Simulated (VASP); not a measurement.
# Ag (P-1) in VASP: single point with PBE

Aim: the single point of Ag with PBE.

Program: VASP 6.6.1. These are calculated values, not measurements. Logs are shortened: lines on timing, memory, paths and dates and some standing lists are left out, and cuts for length are marked.

## 1. The cell of the first run

The typed cell holds 2 atoms: a = 2.933 Å, b = 2.933 Å, c = 5.079 Å, α = 73.22°, β = 73.22°, γ = 60.00°.

## 2. Single point, PBE

The input, INCAR:

```
SYSTEM = Ag
PREC = Accurate ; ENCUT = 520
EDIFF = 1E-6 ; ISMEAR = 0
SIGMA = 0.15 ; LREAL = .FALSE.
LASPH = .TRUE. ; NELM = 60
ALGO = Fast ; ISIF = 2
LWAVE = .FALSE. ; LCHARG = .FALSE.
GGA = PE ; NBANDS = 18
```

The input, KPOINTS:

```
Automatic mesh
0
G
  12 12 14
  0 0 0
```

The input, POSCAR:

```
Ag
1.0
    0.0000000000     -2.0735956994     -2.0735956994
   -2.0735956994      0.0000000000     -2.0735956994
    2.0735956994      2.0735956994     -4.1471913988
Ag
2
Direct
    0.5504193472      0.4613653251      0.4884336432
   -0.0504193472      0.0386346749      0.0115663568
```

Potentials or basis: VASP PAW PBE potentials, release 64 (Ag).

The run is started by

```sh
$ cat potpaw_PBE.64/Ag/POTCAR > POTCAR
$ mpirun -np 1 vasp_std > vasp.out
```

OUTCAR:

```text
SYSTEM = Ag
   PREC = Accurate
   ENCUT = 520
   EDIFF = 1E-6
   ISMEAR = 0
   LREAL = .FALSE.
   LASPH = .TRUE.
   NELM = 60
   ISIF = 2
   GGA = PE

 ion  position               nearest neighbor table
   1  0.550  0.461  0.488-   2 2.72   2 2.84   2 2.90   2 2.99   2 3.05   2 3.15
   2  0.950  0.039  0.012-   1 2.72   1 2.84   1 2.90   1 2.99   1 3.05   1 3.15

  LATTYP: Found a trigonal (rhomboedric) cell.
 ALAT       =     5.0792513964
 COS(alpha) =     0.8333333333

  Lattice vectors:

 A1 = (   2.0735956994,   4.1471913988,  -2.0735956994)
 A2 = (   4.1471913988,   2.0735956994,  -2.0735956994)
 A3 = (   2.0735956994,   2.0735956994,  -4.1471913988)

Analysis of symmetry for initial positions (statically):
=====================================================================
 Subroutine PRICEL returns:
 Original cell was already a primitive cell.

 Routine SETGRP: Setting up the symmetry group for a
 trigonal (rhombohedral) supercell.

 Subroutine GETGRP returns: Found  2 space group operations
 (whereof  1 operations were pure point group operations)
 out of a pool of 12 trial point group operations.

The static configuration has the point symmetry C_1 .
 The point group associated with its full space group is S_2 .

Analysis of symmetry for dynamics (positions and initial velocities):
=====================================================================
 Subroutine PRICEL returns:
 Original cell was already a primitive cell.

 Routine SETGRP: Setting up the symmetry group for a
 trigonal (rhombohedral) supercell.

 Subroutine GETGRP returns: Found  2 space group operations
 (whereof  1 operations were pure point group operations)
 out of a pool of 12 trial point group operations.

The dynamic configuration has the point symmetry C_1 .
 The point group associated with its full space group is S_2 .

 Subroutine INISYM returns: Found  2 space group operations
 (whereof  1 operations are pure point group operations),
 and found     1 'primitive' translations

----------------------------------------------------------------------------------------

                                     Primitive cell

  volume of cell :      35.6642

  direct lattice vectors                    reciprocal lattice vectors
     0.000000000 -2.073595699 -2.073595699     0.120563522 -0.361690565 -0.120563522
    -2.073595699  0.000000000 -2.073595699    -0.361690565  0.120563522 -0.120563522
     2.073595699  2.073595699 -4.147191399     0.120563522  0.120563522 -0.120563522

  length of vectors
     2.932507161  2.932507161  5.079251396     0.399863965  0.399863965  0.208822145

  position of ions in fractional coordinates (direct lattice)
     0.550419347  0.461365325  0.488433643
     0.949580653  0.038634675  0.011566357

  ion indices of the primitive-cell ions
   primitive index   ion index
                 1           1
                 2           2

----------------------------------------------------------------------------------------

 KPOINTS: Automatic mesh

Automatic generation of k-mesh.
 Grid dimensions read from file:
 generate k-points for:   12   12   14

 Generating k-lattice:

  Cartesian coordinates                     Fractional coordinates (reciprocal lattice)
     0.010046960 -0.030140880 -0.010046960     0.083333333  0.000000000 -0.000000000
    -0.030140880  0.010046960 -0.010046960     0.000000000  0.083333333 -0.000000000
     0.008611680  0.008611680 -0.008611680     0.000000000  0.000000000  0.071428571

  Length of vectors
     0.033321997  0.033321997  0.014915868

  Shift w.r.t. Gamma in fractional coordinates (k-lattice)
     0.000000000  0.000000000  0.000000000

 -----------------------------------------------------------------------------
|                                                                             |
|           W    W    AA    RRRRR   N    N  II  N    N   GGGG   !!!           |
|           W    W   A  A   R    R  NN   N  II  NN   N  G    G  !!!           |
|           W    W  A    A  R    R  N N  N  II  N N  N  G       !!!           |
|           W WW W  AAAAAA  RRRRR   N  N N  II  N  N N  G  GGG   !            |
|           WW  WW  A    A  R   R   N   NN  II  N   NN  G    G                |
|           W    W  A    A  R    R  N    N  II  N    N   GGGG   !!!           |
|                                                                             |
|     Your reciprocal lattice and k-lattice belong to different lattice       |
|     classes:                                                                |
|                                                                             |
|        The reciprocal lattice is rhombohedral (trigonal),                   |
|        whereas your k-lattice is base-centered monoclinic.                  |
|                                                                             |
|     Results are often still useful ...                                      |
|                                                                             |
 -----------------------------------------------------------------------------

 WARNING: IBZKPT: internal override: KBLOWUP is changed to .FALSE.
      ... skipping the blow-up phase ...

 Subroutine IBZKPT returns following result:
 ===========================================

 Found   1012 irreducible k-points:

 Following reciprocal coordinates:
            Coordinates               Weight
  0.000000  0.000000  0.000000      1.000000
  0.083333  0.000000  0.000000      2.000000
  0.166667  0.000000  0.000000      2.000000
  0.250000  0.000000  0.000000      2.000000
  0.333333  0.000000  0.000000      2.000000
  0.416667  0.000000  0.000000      2.000000
[... 16 lines left out ...]
  0.250000  0.166667  0.000000      2.000000
  0.333333  0.166667  0.000000      2.000000
 [... further k-points ...]
   k-points           NKPTS =   1012   k-points in BZ     NKDIM =   1012   number of bands    NBANDS=     18
   number of dos      NEDOS =    301   number of ions     NIONS =      2
   total plane-waves  NPLWV =  23040
   dimension x,y,z NGX =    24 NGY =   24 NGZ =   40
   dimension x,y,z NGXF=    48 NGYF=   48 NGZF=   80
   ions per type =               2
   NGX,Y,Z   is equivalent  to a cutoff of  13.61, 13.61, 13.09 a.u.
   NGXF,Y,Z  is equivalent  to a cutoff of  27.21, 27.21, 26.18 a.u.
 SYSTEM =  Ag
   PREC   = accura    normal or accurate (medium, high low for compatibility)
   ISTART =      0    job   : 0-new  1-cont  2-samecut
   ICHARG =      2    charge: 1-file 2-atom 10-const
   ISPIN  =      1    spin polarized calculation?
   LNONCOLLINEAR =      F non collinear calculations
   LSORBIT =      F    spin-orbit coupling
   LASPH  =      T    aspherical Exc in radial PAW
   ENCUT  =  520.0 eV  38.22 Ry    6.18 a.u.   5.45  5.45  9.44*2*pi/ulx,y,z
   NELM   =     60;   NELMIN=  2; NELMDL= -5     # of ELM steps
   EDIFF  = 0.1E-05   stopping-criterion for ELM
   LREAL  =      F    real-space projection
   EDIFFG = 0.1E-04   stopping-criterion for IOM
   NSW    =      0    number of steps for IOM
   IBRION =     -1    ionic relax: 0-MD 1-quasi-New 2-CG
   NFREE  =      0    steps in history (QN), initial steepest desc. (CG)
   ISIF   =      2    stress and relaxation
   ISYM   =      2    0-nonsym 1-usesym 2-fastsym
   POTIM  = 0.5000    time-step for ionic-motion
   TEBEG  =    0.0;   TEEND  =   0.0 temperature during run
   PSTRESS=    0.0 pullay stress
   NELECT =      22.0000    total number of electrons
   NUPDOWN=      -1.0000    fix difference up-down
   EMIN   =  10.00;   EMAX   =-10.00  energy-range for DOS
   EFERMI =   0.00;   METHOD = LEGACY
   ISMEAR =     0;   SIGMA  =   0.15  broadening in eV -4-tet -1-fermi 0-gaus
   EFERMI_NEDOS =   21; number of points for ismear=-14 and -15
   IALGO  =     68    algorithm
   IMIX   =      4    mixing-type and parameters
     AMIX     =   0.40;   BMIX     =  1.00
     AMIX_MAG =   1.60;   BMIX_MAG =  1.00
  volume/ion in A,a.u.               =      17.83       120.34
  Fermi-wavevector in a.u.,A,eV,Ry     =   1.393601  2.633523 26.424181  1.942123
  Thomas-Fermi vector in A             =   2.517231
   LORBIT       =      0    0 simple, 1 ext, 2 COOP (PROOUT), +10 PAW based schemes
   GGA     = PE    functional components
   LHFCALC =     F    Hartree Fock is set to
   AEXX    =    0.0000 exact exchange contribution
   IVDW    =     0    specifies the selected vdW correction
   LEPSILON=     F    determine dielectric tensor
   LRPA    =     F    only Hartree local field effects (RPA)
 non-spin polarized calculation
 RMM-DIIS sequential band-by-band and
 Gauss-broadening in eV      SIGMA  =   0.15
  energy-cutoff  :      520.00
  volume of cell :       35.66
 maximum number of plane-waves:      1007
 NGX is ok and might be reduce to    24
   NGX = 11   NGY = 11   NGZ = 19

 number of electron      21.9999998 magnetization

 Free energy of the ion-electron system (eV)
  ---------------------------------------------------
  ext. energy  EPLUGINS =         0.00000000
  ---------------------------------------------------
  free energy    TOTEN  =        -5.36826533 eV

  energy without entropy =       -5.36180530  energy(sigma->0) =       -5.36503532

 E-fermi :   7.8089     XC(G=0): -11.9359

 val. band max:        7.8087457178   @ k =   0.0833  -0.0833   0.1429
 cond. band min:       7.8195090932   @ k =   0.5000  -0.4167   0.0714
 fundamental gap:      0.0107633755
 Fermi energy:         7.8088772212

 k-point     1 :       0.0000    0.0000    0.0000
  band No.  band energies     occupation
      1       0.3738      2.00000
      2       1.7013      2.00000
      3       3.0688      2.00000
      4       3.1473      2.00000
      5       3.1808      2.00000
      6       3.1857      2.00000
[... 10 lines left out ...]
     17      25.5755      0.00000
     18      26.8089      0.00000

 k-point     2 :       0.0833    0.0000    0.0000
  band No.  band energies     occupation
      1       0.5638      2.00000
      2       1.8106      2.00000
      3       3.0639      2.00000
      4       3.1494      2.00000
      5       3.1670      2.00000
      6       3.2415      2.00000
[... 10 lines left out ...]
     17      24.8376      0.00000
     18      25.9466      0.00000
[... 442 lines left out ...]
 k-point    24 :       0.3333    0.1667    0.0000
  band No.  band energies     occupation
      1       2.0982      2.00000
      2       2.5258      2.00000
      3       2.5478      2.00000
      4       2.9135      2.00000
      5       3.0986      2.00000
      6       3.3984      2.00000
[... 10 lines left out ...]
     17      21.7336      0.00000
     18      25.3083      0.00000

 [... further k-points ...]

------------------------ aborting loop because EDIFF is reached ----------------------------------------

  FORCE on cell =-STRESS in cart. coord.  units (eV):
  Direction    XX          YY          ZZ          XY          YZ          ZX
  --------------------------------------------------------------------------------------
  -------------------------------------------------------------------------------------
  Total        0.0945094      0.2502355      0.4809619      0.0182165     -0.2972886      0.0459795
  in kB        4.2457386     11.2415784     21.6067266      0.8183594    -13.3553891      2.0655817
  external PRESSURE =      12.3646812 kB  Pullay stress =       0.0000000 kB

 VOLUME and BASIS-vectors are now :
 -----------------------------------------------------------------------------
  energy-cutoff  :      520.00
  volume of cell :       35.66
      direct lattice vectors                 reciprocal lattice vectors
     0.000000000 -2.073595699 -2.073595699     0.120563522 -0.361690565 -0.120563522
    -2.073595699  0.000000000 -2.073595699    -0.361690565  0.120563522 -0.120563522
     2.073595699  2.073595699 -4.147191399     0.120563522  0.120563522 -0.120563522

 POSITION                                       TOTAL-FORCE (eV/Angst)
 -----------------------------------------------------------------------------------
      0.05613     -0.12853     -4.12366         0.158103      0.541716     -0.368070
     -0.05613     -1.94506     -2.09713        -0.158103     -0.541716      0.368070
 -----------------------------------------------------------------------------------
    total drift:                               -0.000000     -0.000000      0.000000

  FREE ENERGIE OF THE ION-ELECTRON SYSTEM (eV)
  ---------------------------------------------------
  free  energy   TOTEN  =        -5.3682653271 eV

  energy  without entropy=       -5.3618053047  energy(sigma->0) =       -5.36503532
```

Wall time 10 min (1 thread of Oxide Virtual Turin-like, shared host); peak memory 0.57 GiB.

Results:

```yaml
Free_energy: -5.3683 eV
Pressure: 1.2 GPa
Largest_force: 0.674 eV/Å
Band_gap_on_the_k_mesh: zero (bands 11 and 12 overlap by 6.39 eV)
```

Forces on the atoms (eV/Å):
```
Ag   0.158  0.542 -0.368
Ag  -0.158 -0.542  0.368
```
